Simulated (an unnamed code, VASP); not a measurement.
## SiGe in VASP and in the unnamed code

```
Si Ge
1.0
     3.93711    0.00000    0.00000
    -1.96856    3.40964    0.00000
     0.00000    0.00000    6.50649
Si Ge
2 2
Direct
  0.66667 0.33333 0.87450
  0.33333 0.66667 0.37450
  0.66667 0.33333 0.47704
  0.33333 0.66667 0.97704
```

Alike in both runs: task single point; functional LDA; k mesh 12 × 12 × 6; occupations gaussian, width 0.03 eV; no spin polarisation.

|  | VASP | unnamed code |
| --- | --- | --- |
| version | VASP 6.6.1 | unnamed code |
| potentials or method | VASP PAW LDA potentials, release 64 (Si, Ge_d), cutoff 520 eV | scalar-relativistic, plane waves, PAW |
| valence electrons in the cell | 36 | 36 |

VASP gave:

* gap on the k mesh at the Fermi level (eV): none
* pressure (GPa): -3.1
* traceless stress, the component that is largest in VASP (GPa): -3.83
* rms of the force components (eV/Å): 0.749

Task: Which values does the unnamed code return?

Result: gap on the k mesh at the Fermi level (eV): none; pressure (GPa): -3.2; traceless stress, the component that is largest in VASP (GPa): -3.80; rms of the force components (eV/Å): 0.747.

LDA's correlation is that of Perdew and Zunger in VASP and of Perdew and Wang (1992) in the unnamed code. Atom by atom the forces differ by 0.001 eV/Å (rms over components). A gap of «none» marks a metal or a gap that the smearing closes.

Time and hardware:

- unnamed code: 24 s of wall time on 1 thread of an Arm Neoverse N1, started by `dft run input.yaml --threads 1 --pin off --max-ram 2048MiB --backend cpu --events-out ev --progress --plain --runs-dir out`.

Each time is that of a single run on a shared host, so it is rough. A time includes anything else that the run computed. The unnamed code was a development build. These times show the scale of the cost.
